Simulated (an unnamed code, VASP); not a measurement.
**LiAl4O: VASP beside the unnamed code**

```
Li Al O
1.0
     2.64886    0.00000    0.00000
    -1.32443    2.29398    0.00000
     0.00000    0.00000   18.16743
Li Al O
1 4 1
Cartesian
  0.0000 0.0000 8.1983
  1.3244 0.7647 9.5170
  0.0000 0.0000 1.4102
  0.0000 0.0000 4.0633
  1.3244 0.7647 6.8779
  1.3244 0.7647 2.7364
```

Change from the starting cell: species swapped into the MoWSe4 type (P3m1, No. 156).

Alike in both runs: task relaxation of cell and atoms; functional PBE; k mesh 6 × 6 × 1; occupations gaussian, width 0.1 eV; no spin polarisation.

|  | VASP | unnamed code |
| --- | --- | --- |
| version | VASP 6.6.1 | unnamed code |
| potentials or method | VASP PAW PBE potentials, release 64 (Li_sv, Al, O_h) | scalar-relativistic, plane waves, PAW |
| plane-wave cutoff (eV) | 1340 | 420 |
| valence electrons in the cell | 21 | 21 |

|  | VASP | unnamed code | unnamed code less VASP |
| --- | --- | --- | --- |
| gap on the k mesh at the Fermi level, each at its own relaxed structure (eV) | none | none | - |
| relaxed volume (Å³/atom) | 24.54 | 15.95 | -8.592 |
| relaxed length of the cell vector where the two differ most in proportion (Å) | 21.389 | 13.438 | -7.9514 |

A gap of «none» marks a metal or a gap that the smearing closes. One of these differences is far larger than is usual between the two programs; its cause wasn't traced.

The k mesh is coarse, so the values compare programs but aren't converged. Noted on VASP's run: the volume moved by over 15 %.

Time and hardware:

- unnamed code: 50 s of wall time on 1 thread of an Intel Xeon Platinum 8488C (Sapphire Rapids), started by `dft run input.yaml --threads 1 --pin off --max-ram 2560MiB --backend cpu --events-out ev --progress --plain --runs-dir out`.

Each time is that of a single run on a host shared with other jobs, which can slow it. The unnamed code's time covers its whole relaxation, of 32 steps. The unnamed code was a development build. These times show the scale of the cost.
